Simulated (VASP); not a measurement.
# EuSb in VASP: a series of runs

The runs below take EuSb through single point, with PBEsol.

Everything below comes from runs of VASP 6.6.1. Logs are shortened: lines on timing, memory, paths and dates and some standing lists are left out, and cuts for length are marked.

## 1. The cell of the first run

It takes space group F-43m (No. 216, cubic). The conventional cell has a = 7.024 Å, b = 7.024 Å, c = 7.024 Å, α = 90.00°, β = 90.00°, γ = 90.00°. Eu (site symmetry -43m) has 4 Sb at 3.04 Å within 4.0 Å. Sb (site symmetry -43m) has 4 Eu at 3.04 Å within 4.0 Å.

## 2. Single point, PBEsol, collinear spin, ferromagnetic start (43.32 Å³/atom)

Input file INCAR:

```
SYSTEM = EuSb
ALGO     = Normal         ! electronic algorithm
EDIFF    = 1E-6           ! SCF threshold, eV
ENCUT    = 520            ! plane-wave cutoff, eV
GGA      = PS             ! functional
ISIF     = 2              ! what is computed and relaxed
ISMEAR   = 0              ! smearing method
ISPIN    = 2              ! spin polarisation
LASPH    = .True.         ! aspherical terms in the spheres
LCHARG   = .True.         ! write CHGCAR
LELF     = .True.         ! ELF
LMAXMIX  = 6              ! l up to which the mixer works
LORBIT   = 11             ! projections on sites
LREAL    = .False.        ! projectors in reciprocal space
LVHAR    = .True.       
LWAVE    = .False.        ! write WAVECAR
MAGMOM   = 7.17 0         ! initial moments
NBANDS   = 22             ! bands
NELM     = 150            ! most SCF steps
PREC     = Accurate       ! precision mode
SIGMA    = 0.05           ! smearing width, eV
```

Input file KPOINTS:

```
k-points
0
Gamma
  8 8 8
  0 0 0
```

Input file POSCAR:

```
EuSb
1.0
    0.0000000000      3.5120135477      3.5120135477
    3.5120135477      0.0000000000      3.5120135477
    3.5120135477      3.5120135477      0.0000000000
Eu Sb
1 1
Direct
    0.0000000000      0.0000000000      0.0000000000
    0.2500000000      0.2500000000      0.2500000000
```

Potentials or basis: VASP PAW PBE potentials, release 64 (Eu, Sb).

On the command line:

```
cat potpaw_PBE.64/Eu/POTCAR potpaw_PBE.64/Sb/POTCAR > POTCAR
mpirun -np 1 vasp_std > vasp.out
```

OUTCAR:

```text
SYSTEM = EuSb
   EDIFF = 1E-6
   ENCUT = 520
   GGA = PS
   ISIF = 2
   ISMEAR = 0
   ISPIN = 2
   LASPH = .True.
   LORBIT = 11
   LREAL = .False.
   NELM = 150
   PREC = Accurate

 ion  position               nearest neighbor table
   1  0.000  0.000  0.000-   2 3.04   2 3.04   2 3.04   2 3.04
   2  0.250  0.250  0.250-   1 3.04   1 3.04   1 3.04   1 3.04

  LATTYP: Found a face centered cubic cell.
 ALAT       =     7.0240270954

  Lattice vectors:

 A1 = (   0.0000000000,   3.5120135477,   3.5120135477)
 A2 = (   3.5120135477,   0.0000000000,   3.5120135477)
 A3 = (   3.5120135477,   3.5120135477,   0.0000000000)

Analysis of symmetry for initial positions (statically):
=====================================================================
 Subroutine PRICEL returns:
 Original cell was already a primitive cell.

 Routine SETGRP: Setting up the symmetry group for a
 face centered cubic supercell.

 Subroutine GETGRP returns: Found 24 space group operations
 (whereof 24 operations were pure point group operations)
 out of a pool of 48 trial point group operations.

The static configuration has the point symmetry T_d .

Analysis of symmetry for dynamics (positions and initial velocities):
=====================================================================
 Subroutine PRICEL returns:
 Original cell was already a primitive cell.

 Routine SETGRP: Setting up the symmetry group for a
 face centered cubic supercell.

 Subroutine GETGRP returns: Found 24 space group operations
 (whereof 24 operations were pure point group operations)
 out of a pool of 48 trial point group operations.

The dynamic configuration has the point symmetry T_d .

Analysis of structural, dynamic, and magnetic symmetry:
=====================================================================
 Subroutine PRICEL returns:
 Original cell was already a primitive cell.

 Routine SETGRP: Setting up the symmetry group for a
 face centered cubic supercell.

 Subroutine GETGRP returns: Found 24 space group operations
 (whereof 24 operations were pure point group operations)
 out of a pool of 48 trial point group operations.

The overall configuration has the point symmetry T_d .

 Subroutine INISYM returns: Found 24 space group operations
 (whereof 24 operations are pure point group operations),
 and found     1 'primitive' translations

----------------------------------------------------------------------------------------

                                     Primitive cell

  volume of cell :      86.6360

  direct lattice vectors                    reciprocal lattice vectors
     0.000000000  3.512013548  3.512013548    -0.142368471  0.142368471  0.142368471
     3.512013548  0.000000000  3.512013548     0.142368471 -0.142368471  0.142368471
     3.512013548  3.512013548  0.000000000     0.142368471  0.142368471 -0.142368471

  length of vectors
     4.966737190  4.966737190  4.966737190     0.246589426  0.246589426  0.246589426

  position of ions in fractional coordinates (direct lattice)
     0.000000000  0.000000000  0.000000000
     0.250000000  0.250000000  0.250000000

  ion indices of the primitive-cell ions
   primitive index   ion index
                 1           1
                 2           2

----------------------------------------------------------------------------------------

 KPOINTS: k-points

Automatic generation of k-mesh.
 Grid dimensions read from file:
 generate k-points for:    8    8    8

 Generating k-lattice:

  Cartesian coordinates                     Fractional coordinates (reciprocal lattice)
    -0.017796059  0.017796059  0.017796059     0.125000000  0.000000000  0.000000000
     0.017796059 -0.017796059  0.017796059     0.000000000  0.125000000  0.000000000
     0.017796059  0.017796059 -0.017796059     0.000000000  0.000000000  0.125000000

  Length of vectors
     0.030823678  0.030823678  0.030823678

  Shift w.r.t. Gamma in fractional coordinates (k-lattice)
     0.000000000  0.000000000  0.000000000

 Subroutine IBZKPT returns following result:
 ===========================================

 Found     29 irreducible k-points:

 Following reciprocal coordinates:
            Coordinates               Weight
  0.000000  0.000000  0.000000      1.000000
  0.125000  0.000000  0.000000      8.000000
  0.250000  0.000000  0.000000      8.000000
  0.375000  0.000000  0.000000      8.000000
  0.500000  0.000000  0.000000      4.000000
  0.125000  0.125000  0.000000      6.000000
[... 16 lines left out ...]
  0.500000  0.250000  0.125000     48.000000
 -0.375000  0.250000  0.125000     24.000000
 [... further k-points ...]
   k-points           NKPTS =     29   k-points in BZ     NKDIM =     29   number of bands    NBANDS=     22
   number of dos      NEDOS =    301   number of ions     NIONS =      2
   total plane-waves  NPLWV =  64000
   dimension x,y,z NGX =    40 NGY =   40 NGZ =   40
   dimension x,y,z NGXF=    80 NGYF=   80 NGZF=   80
   ions per type =               1   1
   NGX,Y,Z   is equivalent  to a cutoff of  13.39, 13.39, 13.39 a.u.
   NGXF,Y,Z  is equivalent  to a cutoff of  26.78, 26.78, 26.78 a.u.
 SYSTEM =  EuSb
   PREC   = accura    normal or accurate (medium, high low for compatibility)
   ISTART =      0    job   : 0-new  1-cont  2-samecut
   ICHARG =      2    charge: 1-file 2-atom 10-const
   ISPIN  =      2    spin polarized calculation?
   LNONCOLLINEAR =      F non collinear calculations
   LSORBIT =      F    spin-orbit coupling
   LASPH  =      T    aspherical Exc in radial PAW
   ENCUT  =  520.0 eV  38.22 Ry    6.18 a.u.   9.23  9.23  9.23*2*pi/ulx,y,z
   NELM   =    150;   NELMIN=  2; NELMDL= -5     # of ELM steps
   EDIFF  = 0.1E-05   stopping-criterion for ELM
   LREAL  =      F    real-space projection
[... 7 lines left out ...]
   TEBEG  =    0.0;   TEEND  =   0.0 temperature during run
   PSTRESS=    0.0 pullay stress
   NELECT =      22.0000    total number of electrons
   NUPDOWN=      -1.0000    fix difference up-down
   EMIN   =  10.00;   EMAX   =-10.00  energy-range for DOS
   EFERMI =   0.00;   METHOD = LEGACY
   ISMEAR =     0;   SIGMA  =   0.05  broadening in eV -4-tet -1-fermi 0-gaus
   EFERMI_NEDOS =   21; number of points for ismear=-14 and -15
   IALGO  =     38    algorithm
   IMIX   =      4    mixing-type and parameters
     AMIX     =   0.40;   BMIX     =  1.00
     AMIX_MAG =   1.60;   BMIX_MAG =  1.00
  volume/ion in A,a.u.               =      43.32       292.32
  Fermi-wavevector in a.u.,A,eV,Ry     =   1.036692  1.959063 14.622580  1.074729
  Thomas-Fermi vector in A             =   2.171094
   LORBIT       =     11    0 simple, 1 ext, 2 COOP (PROOUT), +10 PAW based schemes
   GGA     = PS    functional components
   LHFCALC =     F    Hartree Fock is set to
   AEXX    =    0.0000 exact exchange contribution
   IVDW    =     0    specifies the selected vdW correction
   LEPSILON=     F    determine dielectric tensor
   LRPA    =     F    only Hartree local field effects (RPA)
 spin polarized calculation
 Gauss-broadening in eV      SIGMA  =   0.05
  energy-cutoff  :      520.00
  volume of cell :       86.64
 maximum number of plane-waves:      2357
 NGX is ok and might be reduce to    40
   NGX = 19   NGY = 19   NGZ = 19

 number of electron      21.9999998 magnetization       6.0028330

 Free energy of the ion-electron system (eV)
  ---------------------------------------------------
  ext. energy  EPLUGINS =         0.00000000
  ---------------------------------------------------
  free energy    TOTEN  =       -16.79023422 eV

  energy without entropy =      -16.78447345  energy(sigma->0) =      -16.78735383

 E-fermi :   1.5047     XC(G=0):  -8.2199

 val. band max:        1.4975047413   @ k =   0.5000   0.0000   0.0000
 cond. band min:       1.5183113481   @ k =   0.3750   0.1250   0.0000
 fundamental gap:      0.0208066069
 Fermi energy:         1.5047183272

 spin component 1

 k-point     1 :       0.0000    0.0000    0.0000
  band No.  band energies     occupation
      1     -39.6067      1.00000
      2     -18.2688      1.00000
      3     -18.2688      1.00000
      4     -18.2688      1.00000
      5      -6.5081      1.00000
      6       0.7593      1.00000
[... 14 lines left out ...]
     21       7.9359      0.00000
     22       9.2667      0.00000

 k-point     2 :       0.1250    0.0000    0.0000
  band No.  band energies     occupation
      1     -39.6065      1.00000
      2     -18.2778      1.00000
      3     -18.2701      1.00000
      4     -18.2701      1.00000
      5      -6.4332      1.00000
      6       0.5821      1.00000
[... 14 lines left out ...]
     21       8.0529      0.00000
     22       8.5308      0.00000
[... 523 lines left out ...]
     21       7.3205      0.00000
     22       8.8284      0.00000

 k-point    24 :      -0.3750    0.2500    0.1250
  band No.  band energies     occupation
      1     -39.6050      1.00000
      2     -18.3245      1.00000
      3     -18.2902      1.00000
      4     -18.2815      1.00000
      5      -5.8794      1.00000
      6       0.1014      1.00000
[... 14 lines left out ...]
     21       7.2884      0.00000
     22       9.7127      0.00000

 [... further k-points ...]

 spin component 2

 k-point     1 :       0.0000    0.0000    0.0000
  band No.  band energies     occupation
      1     -36.6713      1.00000
      2     -16.1673      1.00000
      3     -16.1673      1.00000
      4     -16.1673      1.00000
      5      -6.7635      1.00000
      6       0.8758      1.00000
[... 14 lines left out ...]
     21       8.2823      0.00000
     22       9.7400      0.00000

 k-point     2 :       0.1250    0.0000    0.0000
  band No.  band energies     occupation
      1     -36.6710      1.00000
      2     -16.1820      1.00000
      3     -16.1692      1.00000
      4     -16.1692      1.00000
      5      -6.6854      1.00000
      6       0.6236      1.00000
[... 14 lines left out ...]
     21       8.5045      0.00000
     22       8.9000      0.00000
[... 523 lines left out ...]
     21       7.7428      0.00000
     22       9.1101      0.00000

 k-point    24 :      -0.3750    0.2500    0.1250
  band No.  band energies     occupation
      1     -36.6687      1.00000
      2     -16.2589      1.00000
      3     -16.2003      1.00000
      4     -16.1867      1.00000
      5      -6.1163      1.00000
      6       0.0873      1.00000
[... 14 lines left out ...]
     21       7.6932      0.00000
     22       9.9633      0.00000

 [... further k-points ...]
[... 5 lines left out ...]
  --------------------------------------------------------------------------------------
  -------------------------------------------------------------------------------------
  Total        0.5751379      0.5751379      0.5751379      0.0000000     -0.0000000      0.0000000
  in kB       10.6361393     10.6361393     10.6361393      0.0000000     -0.0000000      0.0000000
  external PRESSURE =      10.6361393 kB  Pullay stress =       0.0000000 kB

 VOLUME and BASIS-vectors are now :
 -----------------------------------------------------------------------------
  energy-cutoff  :      520.00
  volume of cell :       86.64
      direct lattice vectors                 reciprocal lattice vectors
     0.000000000  3.512013548  3.512013548    -0.142368471  0.142368471  0.142368471
     3.512013548  0.000000000  3.512013548     0.142368471 -0.142368471  0.142368471
     3.512013548  3.512013548  0.000000000     0.142368471  0.142368471 -0.142368471

 POSITION                                       TOTAL-FORCE (eV/Angst)
 -----------------------------------------------------------------------------------
      0.00000      0.00000      0.00000         0.000000      0.000000      0.000000
      1.75601      1.75601      1.75601        -0.000000     -0.000000     -0.000000
 -----------------------------------------------------------------------------------
    total drift:                                0.000000      0.000000      0.000000

  FREE ENERGIE OF THE ION-ELECTRON SYSTEM (eV)
  ---------------------------------------------------
  free  energy   TOTEN  =       -16.7902342205 eV

  energy  without entropy=      -16.7844734462  energy(sigma->0) =      -16.78735383

 total charge

# of ion       s       p       d       f       tot
--------------------------------------------------
    1        2.056   5.696   0.391   6.499  14.643
    2        1.146   1.405   0.005   0.000   2.556
--------------------------------------------------
tot          3.202   7.101   0.396   6.499  17.198

 magnetization (x)

# of ion       s       p       d       f       tot
--------------------------------------------------
    1       -0.004  -0.116   0.021   6.459   6.360
    2       -0.008  -0.240   0.002   0.000  -0.246
--------------------------------------------------
tot         -0.012  -0.357   0.022   6.459   6.113
```

Run time: 5.2 min. Hardware: 1 thread of Intel Xeon 8259CL, shared host; peak memory 0.35 GiB.

Results:

```yaml
Free_energy: -16.7902 eV
Pressure: 1.1 GPa
Band_gap_on_the_k_mesh: zero (filled and empty bands overlap)
Net_moment: 6.00 μB per cell
Site_moments: Eu +6.36; Sb -0.25 μB
Valence_electrons_inside_the_program's_atomic_spheres: Eu 14.64; Sb 2.56
```

Caveat: the PAW data sets were made with another functional, which shifts forces and pressure a little; spin-orbit coupling is left out, which moves the levels of the heavy elements; a cell with one magnetic atom can't hold antiferromagnetic order, which such compounds often take; semilocal functionals describe open f shells poorly, which spoils levels, moments and volumes. The state reached can hang on the start; a lower one may exist.

(Part 1 of 2 ends here.)

The gap in the log of VASP goes by the Fermi energy; the results here count the filled bands.